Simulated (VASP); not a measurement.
The system is InGa3As4.

```
CELL_PARAMETERS angstrom
5.74927 0.00000 0.00000
0.00000 -5.74927 0.00000
0.00000 0.00000 -5.74927
ATOMIC_POSITIONS crystal
In 0.00000 0.50000 0.50000
Ga 0.50000 0.00000 0.50000
Ga 0.50000 0.50000 0.00000
Ga 0.00000 0.00000 0.00000
As 0.25000 0.25000 0.25000
As 0.75000 0.75000 0.25000
As 0.75000 0.25000 0.75000
As 0.25000 0.75000 0.75000
```

| Item | Value |
| --- | --- |
| Program | VASP 6.6.1 |
| Task | relaxation of cell and atoms |
| Functional | PBEsol |
| Potentials or basis | VASP PAW PBE potentials, release 64 (In_d, Ga_d, As_d) |
| Cutoff | 510 eV |
| k mesh | 4 × 4 × 4 |
| Occupations | gaussian, width 0.1 eV |
| Spin | no spin polarisation |

At the start: pressure 1.3 GPa; volume 23.75 Å³/atom.

Task: How do energy, volume and symmetry change on relaxing?

Result: Over 4 steps the energy falls by 32.3 meV/atom and the volume is 23.92 Å³/atom (+0.7 %); space group P-43m (No. 215, to 0.1 Å) before and after.

Step by step:
```
step  energy change (eV)  largest force (eV/Å)  pressure (GPa)  volume (Å³)
   1              0.0000                1.3871            1.33       190.04
   2             -0.2290                0.3390           -0.97       195.50
   3             -0.2343                0.1738           -1.32       196.53
   4             -0.2587                0.0204            0.19       191.33
```

Final structure:
```xyz
8
Lattice="5.7623 0.0000 0.0000 0.0000 -5.7623 0.0000 0.0000 0.0000 -5.7623" Properties=species:S:1:pos:R:3 pbc="T T T"
In    5.7623   -2.8811   -2.8811
Ga    2.8811   -5.7623   -2.8811
Ga    2.8811   -2.8811    0.0000
Ga    5.7623    0.0000    0.0000
As    1.4965   -1.3846   -1.3846
As    4.2658   -4.3777   -1.3846
As    4.2658   -1.3846   -4.3777
As    1.4965   -4.3777   -4.3777
```

Caveat: the PAW data sets were made with another functional, which shifts forces and pressure a little.

Timing: the PBEsol cell relaxation behind this (8 atoms in its input) took 7.7 min on one MPI rank of Intel Xeon Platinum 8488C (Sapphire Rapids). Launch command: `mpirun -np 1 vasp_std > vasp.out`. The host was shared with other jobs, which can slow a run.
